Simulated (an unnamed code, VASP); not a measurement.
One calculation of Ir, two programs

```xyz
1
Lattice="0.0000 1.9061 1.9061 1.9061 0.0000 1.9061 1.9061 1.9061 0.0000" Properties=species:S:1:pos:R:3 pbc="T T T"
Ir    0.0000    0.0000    0.0000
```

Alike in both runs: task single point; functional LDA; k mesh 14 × 14 × 14; occupations fermi-dirac, width 1 eV; no spin polarisation.

|  | VASP | unnamed code |
| --- | --- | --- |
| version | VASP 6.6.1 | unnamed code |
| potentials or method | VASP PAW LDA potentials, release 64 (Ir), cutoff 520 eV | plane waves (420 eV) with PAW, scalar-relativistic |
| valence electrons in the cell | 9 | 17 |

VASP gave:

| Property | Result |
| --- | --- |
| pressure (GPa) | 26.7 |

Q: What did the unnamed code give for the same quantities?

A: Pressure (GPa): 23.9.

LDA's correlation is that of Perdew and Zunger in VASP and of Perdew and Wang (1992) in the unnamed code. VASP's potentials hold 9 valence electrons a cell and the unnamed code's 17, so a difference there can come from the potentials and not from the codes.

Spin-orbit coupling is off throughout.

Time and hardware:

- unnamed code: 0.7 s of wall time on 2 threads of an Arm Neoverse V2, started by `dft run input.yaml --threads 2 --pin off --max-ram 5120MiB --backend cpu --events-out ev --progress --plain --runs-dir out`.

Each run was timed once on a host shared with other jobs, which can slow it. A time includes anything else that the run computed. The unnamed code was a development build.
